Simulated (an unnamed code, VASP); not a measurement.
# PO3: VASP beside the unnamed code

Contents of INCAR:

```
  PREC = Accurate
  ENCUT = 520
  EDIFF = 1E-7
  ISMEAR = 1
  SIGMA = 0.1957
  LREAL = Auto
  LASPH = T
  NELM = 60
  ALGO = Normal
  ISIF = 2
  LWAVE = F
  LCHARG = T
  GGA = PE
  LELF = T
  LVHAR = T
  NBANDS = 60
```

The input KPOINTS:

```
Automatic mesh
0
Gamma
  5 4 7
```

POSCAR

```
PO3
1.0
    5.7751720000      0.0000000000      0.0000000000
    0.0000000000      6.1999230000      0.0000000000
    0.0000000000      0.0000000000      3.9490130000
P O
4 12
Direct
    0.3670000000      0.2500000000      0.0590000000
    0.1330000000      0.7500000000      0.5590000000
    0.8670000000      0.2500000000      0.4410000000
    0.6330000000      0.7500000000      0.9410000000
    0.5250000000      0.2500000000      0.5840000000
    0.9750000000      0.7500000000      0.0840000000
    0.0250000000      0.2500000000      0.9160000000
    0.4750000000      0.7500000000      0.4160000000
    0.1660000000      0.0660000000      0.3770000000
    0.3340000000      0.9340000000      0.8770000000
    0.6660000000      0.4340000000      0.1230000000
    0.8340000000      0.5660000000      0.6230000000
    0.8340000000      0.9340000000      0.6230000000
    0.6660000000      0.0660000000      0.1230000000
    0.3340000000      0.5660000000      0.8770000000
    0.1660000000      0.4340000000      0.3770000000
```

Input for the unnamed code:

```yaml
crystal:
  lattice:
    - [5.775172, 0.0, 0.0]
    - [0.0, 6.199923, 0.0]
    - [0.0, 0.0, 3.949013]
  atoms:
    - { symbol: P, position: [0.367, 0.25, 0.059] }
    - { symbol: P, position: [0.133, 0.75, 0.559] }
    - { symbol: P, position: [0.867, 0.25, 0.441] }
    - { symbol: P, position: [0.633, 0.75, 0.941] }
    - { symbol: O, position: [0.525, 0.25, 0.584] }
    - { symbol: O, position: [0.975, 0.75, 0.084] }
    - { symbol: O, position: [0.025, 0.25, 0.916] }
    - { symbol: O, position: [0.475, 0.75, 0.416] }
    - { symbol: O, position: [0.166, 0.066, 0.377] }
    - { symbol: O, position: [0.334, 0.934, 0.877] }
    - { symbol: O, position: [0.666, 0.434, 0.123] }
    - { symbol: O, position: [0.834, 0.566, 0.623] }
    - { symbol: O, position: [0.834, 0.934, 0.623] }
    - { symbol: O, position: [0.666, 0.066, 0.123] }
    - { symbol: O, position: [0.334, 0.566, 0.877] }
    - { symbol: O, position: [0.166, 0.434, 0.377] }
  symmetry: { tolerance: 0.0003 }
kpoints:
  mp_grid: { grid: [5, 4, 7], shift: [0, 0, 0] }
magnetization:
  spin_polarized: false
scf:
  occupations: { method: cold, width: 0.1957 }
  lower_state_search: "off"
  max_iter: 200
hamiltonian:
  pseudopotentials: { kind: paw }
  xc: pbe
basis:
  ecutwfc: 420
  fft_grid_basis: typed
output:
  forces: true
  stress: true
  eigenvalues: true
  bader: true
  populations: true
  elf: true
  write_potential: true
  volumetric_format: npy
  dos:
    e_range: [-12, 8]
    de: 0.05
    projected: { site_lists: { O: [O], P: [P] } }
checkpoint:
  read: saved_state
```

Alike in both runs: task single point; functional PBE; k mesh 5 × 4 × 7; no spin polarisation.

```csv
,VASP,unnamed code
version,VASP 6.6.1,unnamed code
potentials or method,"VASP PAW PBE potentials, release 64 (P, O)",PAW plane waves
plane-wave cutoff (eV),520,420
occupations,"methfessel-paxton of order 1, width 0.1957 eV","cold, width 0.1957 eV"
valence electrons in the cell,92,92
```

VASP gave:

| Item | Value |
| --- | --- |
| pressure (GPa) | -21.8 |
| traceless stress, the component that is largest in VASP (GPa) | -17.73 |
| rms of the force components (eV/Å) | 0.531 |

**Question.** Estimate the unnamed code's values.

**Answer.** Pressure (GPa): -21.6; traceless stress, the component that is largest in VASP (GPa): -17.87; rms of the force components (eV/Å): 0.530.

Atom by atom the forces differ by 0.007 eV/Å (rms over components).
